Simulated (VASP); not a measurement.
# Mn (Im-3m) in VASP: a series of runs

The runs below take Mn through single point, relaxation of cell and atoms, with BLYP.

All numbers are computed with VASP 6.6.1; they aren't measurements. Logs are shortened: lines on timing, memory, paths and dates and some standing lists are left out, and cuts for length are marked.

### Step 1. The cell of the first run

The structure is cubic, space group Im-3m (No. 229). The conventional cell has a = 2.928 Å, b = 2.928 Å, c = 2.928 Å, α = 90.00°, β = 90.00°, γ = 90.00°. Within 3.3 Å of Mn (site symmetry m-3m) lie 14 Mn at 2.54 to 2.93 Å.

### Step 2. Single point, BLYP (volume scaled by 1.12)

INCAR reads:

```
AGGAC = 1.0 ; AGGAX = 1.0
ALDAC = 0.0 ; ALDAX = 1.0
ALGO = Normal ; EDIFF = 1E-6
ENCUT = 520 ; GGA = B5
ISIF = 2 ; ISMEAR = -1
LASPH = True ; LCHARG = False
LREAL = False ; LWAVE = False
NBANDS = 12 ; NELM = 80
PREC = Accurate ; SIGMA = 0.1
```

KPOINTS reads:

```
k-points
0
Gamma
  18 18 18
```

POSCAR reads:

```
Mn
1.0
   -1.4642174028      1.4642174028      1.4642174028
    1.4642174028     -1.4642174028      1.4642174028
    1.4642174028      1.4642174028     -1.4642174028
Mn
1
Direct
    0.0000000000      0.0000000000      0.0000000000
```

Potentials or basis: VASP PAW PBE potentials, release 64 (Mn_pv).

Run with:

```bash
> cat potpaw_PBE.64/Mn_pv/POTCAR > POTCAR
> mpirun -np 1 vasp_std > vasp.out
```

OUTCAR:

```text
EDIFF = 1E-6
   ENCUT = 520
   GGA = B5
   ISIF = 2
   ISMEAR = -1
   LASPH = True
   LREAL = False
   NELM = 80
   PREC = Accurate

 ion  position               nearest neighbor table
   1  0.000  0.000  0.000-

  LATTYP: Found a body centered cubic cell.
 ALAT       =     2.9284348056

  Lattice vectors:

 A1 = (  -1.4642174028,   1.4642174028,   1.4642174028)
 A2 = (   1.4642174028,  -1.4642174028,   1.4642174028)
 A3 = (   1.4642174028,   1.4642174028,  -1.4642174028)

Analysis of symmetry for initial positions (statically):
=====================================================================
 Subroutine PRICEL returns:
 Original cell was already a primitive cell.

 Routine SETGRP: Setting up the symmetry group for a
 body centered cubic supercell.

 Subroutine GETGRP returns: Found 48 space group operations
 (whereof 48 operations were pure point group operations)
 out of a pool of 48 trial point group operations.

The static configuration has the point symmetry O_h .

Analysis of symmetry for dynamics (positions and initial velocities):
=====================================================================
 Subroutine PRICEL returns:
 Original cell was already a primitive cell.

 Routine SETGRP: Setting up the symmetry group for a
 body centered cubic supercell.

 Subroutine GETGRP returns: Found 48 space group operations
 (whereof 48 operations were pure point group operations)
 out of a pool of 48 trial point group operations.

The dynamic configuration has the point symmetry O_h .

 Subroutine INISYM returns: Found 48 space group operations
 (whereof 48 operations are pure point group operations),
 and found     1 'primitive' translations

----------------------------------------------------------------------------------------

                                     Primitive cell

  volume of cell :      12.5567

  direct lattice vectors                    reciprocal lattice vectors
    -1.464217403  1.464217403  1.464217403     0.000000000  0.341479345  0.341479345
     1.464217403 -1.464217403  1.464217403     0.341479345  0.000000000  0.341479345
     1.464217403  1.464217403 -1.464217403     0.341479345  0.341479345  0.000000000

  length of vectors
     2.536098935  2.536098935  2.536098935     0.482924721  0.482924721  0.482924721

  position of ions in fractional coordinates (direct lattice)
     0.000000000  0.000000000  0.000000000

  ion indices of the primitive-cell ions
   primitive index   ion index
                 1           1

----------------------------------------------------------------------------------------

 KPOINTS: k-points

Automatic generation of k-mesh.
 Grid dimensions read from file:
 generate k-points for:   18   18   18

 Generating k-lattice:

  Cartesian coordinates                     Fractional coordinates (reciprocal lattice)
     0.000000000  0.018971075  0.018971075     0.055555556  0.000000000  0.000000000
     0.018971075  0.000000000  0.018971075     0.000000000  0.055555556  0.000000000
     0.018971075  0.018971075  0.000000000     0.000000000  0.000000000  0.055555556

  Length of vectors
     0.026829151  0.026829151  0.026829151

  Shift w.r.t. Gamma in fractional coordinates (k-lattice)
     0.000000000  0.000000000  0.000000000

 Subroutine IBZKPT returns following result:
 ===========================================

 Found    195 irreducible k-points:

 Following reciprocal coordinates:
            Coordinates               Weight
  0.000000  0.000000  0.000000      1.000000
  0.055556  0.000000  0.000000     12.000000
  0.111111  0.000000  0.000000     12.000000
  0.166667  0.000000  0.000000     12.000000
  0.222222  0.000000  0.000000     12.000000
  0.277778  0.000000  0.000000     12.000000
[... 16 lines left out ...]
  0.333333  0.111111  0.000000     48.000000
  0.388889  0.111111  0.000000     48.000000
 [... further k-points ...]
   k-points           NKPTS =    195   k-points in BZ     NKDIM =    195   number of bands    NBANDS=     12
   number of dos      NEDOS =    301   number of ions     NIONS =      1
   total plane-waves  NPLWV =   8000
   dimension x,y,z NGX =    20 NGY =   20 NGZ =   20
   dimension x,y,z NGXF=    40 NGYF=   40 NGZF=   40
   ions per type =               1
   NGX,Y,Z   is equivalent  to a cutoff of  13.11, 13.11, 13.11 a.u.
   NGXF,Y,Z  is equivalent  to a cutoff of  26.22, 26.22, 26.22 a.u.
 SYSTEM =  unknown system
   PREC   = accura    normal or accurate (medium, high low for compatibility)
   ISTART =      0    job   : 0-new  1-cont  2-samecut
   ICHARG =      2    charge: 1-file 2-atom 10-const
   ISPIN  =      1    spin polarized calculation?
   LNONCOLLINEAR =      F non collinear calculations
   LSORBIT =      F    spin-orbit coupling
   LASPH  =      T    aspherical Exc in radial PAW
   ENCUT  =  520.0 eV  38.22 Ry    6.18 a.u.   4.72  4.72  4.72*2*pi/ulx,y,z
   NELM   =     80;   NELMIN=  2; NELMDL= -5     # of ELM steps
   EDIFF  = 0.1E-05   stopping-criterion for ELM
   LREAL  =      F    real-space projection
   EDIFFG = 0.1E-04   stopping-criterion for IOM
   NSW    =      0    number of steps for IOM
   IBRION =     -1    ionic relax: 0-MD 1-quasi-New 2-CG
   NFREE  =      0    steps in history (QN), initial steepest desc. (CG)
   ISIF   =      2    stress and relaxation
   ISYM   =      2    0-nonsym 1-usesym 2-fastsym
   POTIM  = 0.5000    time-step for ionic-motion
   TEBEG  =    0.0;   TEEND  =   0.0 temperature during run
   PSTRESS=    0.0 pullay stress
   NELECT =      13.0000    total number of electrons
   NUPDOWN=      -1.0000    fix difference up-down
   EMIN   =  10.00;   EMAX   =-10.00  energy-range for DOS
   EFERMI =   0.00;   METHOD = LEGACY
   ISMEAR =    -1;   SIGMA  =   0.10  broadening in eV -4-tet -1-fermi 0-gaus
   EFERMI_NEDOS =   21; number of points for ismear=-14 and -15
   IALGO  =     38    algorithm
   IMIX   =      4    mixing-type and parameters
     AMIX     =   0.40;   BMIX     =  1.00
     AMIX_MAG =   1.60;   BMIX_MAG =  1.00
  volume/ion in A,a.u.               =      12.56        84.74
  Fermi-wavevector in a.u.,A,eV,Ry     =   1.656140  3.129651 37.318057  2.742800
  Thomas-Fermi vector in A             =   2.744116
   LORBIT       =      0    0 simple, 1 ext, 2 COOP (PROOUT), +10 PAW based schemes
   GGA     = B5    functional components
   LHFCALC =     F    Hartree Fock is set to
   AEXX    =    0.0000 exact exchange contribution
   IVDW    =     0    specifies the selected vdW correction
   LEPSILON=     F    determine dielectric tensor
   LRPA    =     F    only Hartree local field effects (RPA)
 non-spin polarized calculation
  energy-cutoff  :      520.00
  volume of cell :       12.56
 maximum number of plane-waves:       370
   NGX =  9   NGY =  9   NGZ =  9

 number of electron      13.0000002 magnetization

 Free energy of the ion-electron system (eV)
  ---------------------------------------------------
  ext. energy  EPLUGINS =         0.00000000
  ---------------------------------------------------
  free energy    TOTEN  =        -7.60795939 eV

  energy without entropy =       -7.51842345  energy(sigma->0) =       -7.56319142

 E-fermi :   9.1666     XC(G=0): -12.5393

 val. band max:        9.1649032696   @ k =   0.1667   0.1111   0.0000
 cond. band min:       9.1670695705   @ k =   0.2222   0.0556   0.0000
 fundamental gap:      0.0021663009
 Fermi energy:         9.1665736327

 k-point     1 :       0.0000    0.0000    0.0000
  band No.  band energies     occupation
      1     -38.6519      2.00000
      2     -38.6519      2.00000
      3     -38.6519      2.00000
      4       1.4959      2.00000
      5       7.8458      2.00000
      6       7.8458      2.00000
      7       7.8458      2.00000
      8       9.4772      0.08567
      9       9.4773      0.08566
     10      31.9052      0.00000
     11      31.9052      0.00000
     12      31.9052      0.00000

 k-point     2 :       0.0556    0.0000    0.0000
  band No.  band energies     occupation
      1     -38.6662      2.00000
      2     -38.6566      2.00000
      3     -38.6519      2.00000
      4       1.6179      2.00000
      5       7.8082      2.00000
      6       7.8419      2.00000
      7       7.9166      1.99999
      8       9.4368      0.12574
      9       9.4800      0.08345
     10      31.3712      0.00000
     11      31.8119      0.00000
     12      31.9123      0.00000

 k-point     3 :       0.1111    0.0000    0.0000
  band No.  band energies     occupation
      1     -38.7073      2.00000
      2     -38.6700      2.00000
      3     -38.6519      2.00000
      4       1.9764      2.00000
      5       7.7010      2.00000
      6       7.8210      2.00000
      7       8.1241      1.99994
      8       9.3390      0.30258
      9       9.4891      0.07648
     10      29.9557      0.00000
     11      31.4124      0.00000
     12      31.9315      0.00000
[... 286 lines left out ...]
 k-point    23 :       0.3333    0.1111    0.0000
  band No.  band energies     occupation
      1     -39.0518      2.00000
      2     -38.7997      2.00000
      3     -38.6720      2.00000
      4       5.2662      2.00000
      5       6.8546      2.00000
      6       8.0322      1.99998
      7       9.3268      0.33523
      8       9.7864      0.00406
      9      10.9917      0.00000
     10      19.2822      0.00000
     11      25.0935      0.00000
     12      28.2012      0.00000

 k-point    24 :       0.3889    0.1111    0.0000
  band No.  band energies     occupation
      1     -39.0847      2.00000
      2     -38.8160      2.00000
      3     -38.6723      2.00000
      4       5.3494      2.00000
      5       6.7722      2.00000
      6       8.4694      1.99813
      7       9.3845      0.20335
      8       9.9118      0.00116
      9      11.6445      0.00000
     10      17.6669      0.00000
     11      24.6988      0.00000
     12      27.6680      0.00000

 [... further k-points ...]

------------------------ aborting loop because EDIFF is reached ----------------------------------------

  FORCE on cell =-STRESS in cart. coord.  units (eV):
  Direction    XX          YY          ZZ          XY          YZ          ZX
  --------------------------------------------------------------------------------------
  -------------------------------------------------------------------------------------
  Total       -1.6743706     -1.6743706     -1.6743706      0.0000000      0.0000000     -0.0000000
  in kB     -213.6414400   -213.6414400   -213.6414400      0.0000000      0.0000000     -0.0000000
  external PRESSURE =    -213.6414400 kB  Pullay stress =       0.0000000 kB

 VOLUME and BASIS-vectors are now :
 -----------------------------------------------------------------------------
  energy-cutoff  :      520.00
  volume of cell :       12.56
      direct lattice vectors                 reciprocal lattice vectors
    -1.464217403  1.464217403  1.464217403     0.000000000  0.341479345  0.341479345
     1.464217403 -1.464217403  1.464217403     0.341479345  0.000000000  0.341479345
     1.464217403  1.464217403 -1.464217403     0.341479345  0.341479345  0.000000000

 POSITION                                       TOTAL-FORCE (eV/Angst)
 -----------------------------------------------------------------------------------
      0.00000      0.00000      0.00000        -0.000000      0.000000     -0.000000
 -----------------------------------------------------------------------------------
    total drift:                                0.000000     -0.000000      0.000000

  FREE ENERGIE OF THE ION-ELECTRON SYSTEM (eV)
  ---------------------------------------------------
  free  energy   TOTEN  =        -7.6079593876 eV

  energy  without entropy=       -7.5184234474  energy(sigma->0) =       -7.56319142
```

Wall time 19 s (1 thread of Intel Xeon Platinum 8375C at 2.90GHz (Ice Lake), shared host); peak memory 0.14 GiB.

Results:

- Free energy: -7.6080 eV
- Pressure: -21.4 GPa

Caveat: the cell differs from its parent crystal (volume scaled by 1.12); the PAW data sets were made with another functional, which shifts forces and pressure a little; the run has no spin polarisation.

### Step 3. Relaxation of cell and atoms, BLYP

This run uses another cell than the first one, of 11.75 Å³/atom, 0.936 times its volume.

INCAR reads:

```
PREC = Accurate
ENCUT = 600
EDIFF = 1E-7
ISMEAR = -1
SIGMA = 0.1
LREAL = False
LASPH = True
NELM = 60
ALGO = Normal
ISIF = 3
LWAVE = False
LCHARG = False
GGA = B5
ALDAX = 1.0
AGGAX = 1.0
AGGAC = 1.0
ALDAC = 0.0
IBRION = 2
NSW = 80
EDIFFG = -0.01
```

KPOINTS reads:

```
Automatic mesh
0
Gamma
  15 15 15
```

POSCAR reads:

```
Mn
1.0
   -1.4321439648      1.4321439648      1.4321439648
    1.4321439648     -1.4321439648      1.4321439648
    1.4321439648      1.4321439648     -1.4321439648
Mn
1
Direct
    0.0000000000      0.0000000000      0.0000000000
```

Potentials or basis: VASP PAW PBE potentials, release 64 (Mn_pv).

Run with:

```bash
> cat potpaw_PBE.64/Mn_pv/POTCAR > POTCAR
> mpirun -np 1 vasp_std > vasp.out
```

Run time: 46 s. Hardware: 1 thread of Intel Xeon Platinum 8375C at 2.90GHz (Ice Lake), shared host; peak memory 0.14 GiB.

It converged, with:

* Free energy: -7.7083 eV
* Relaxed volume: 11.21 Å³/atom
* Relaxed cell: a = 2.442 Å, b = 2.442 Å, c = 2.442 Å, α = 109.47°, β = 109.47°, γ = 109.47°
* Space group after relaxing (to 0.05 Å): Im-3m (No. 229)
* Energy gained by relaxing: 18.5 meV/atom
* Ionic steps: 4
* Pressure after relaxing: 0.0 GPa

The path:
```tsv
step	energy change (eV)	largest force (eV/Å)	pressure (GPa)	volume (Å³)
1	0.0000	0.0000	-10.46	11.75
2	0.0213	0.0000	18.91	10.49
3	-0.0185	0.0000	-0.23	11.22
4	-0.0185	0.0000	0.00	11.21
```

Final structure:
```cif
data_structure
_symmetry_space_group_name_H-M 'P 1'
_symmetry_Int_Tables_number 1
_cell_length_a 2.4417
_cell_length_b 2.4417
_cell_length_c 2.4417
_cell_angle_alpha 109.471
_cell_angle_beta 109.471
_cell_angle_gamma 109.471
_cell_volume 11.21
loop_
_atom_site_label
_atom_site_type_symbol
_atom_site_fract_x
_atom_site_fract_y
_atom_site_fract_z
_atom_site_occupancy
Mn1 Mn 0.00000 0.00000 0.00000 1
```

Levels at points of the mesh, in eV from the Fermi level:
```tsv
k point	band 4	band 5	band 6	band 7	band 8	band 9
(0.00, 0.00, 0.00)	-8.22	-1.54	-1.54	-1.54	0.35	0.35
```

Caveat: the PAW data sets were made with another functional, which shifts forces and pressure a little; the run has no spin polarisation.
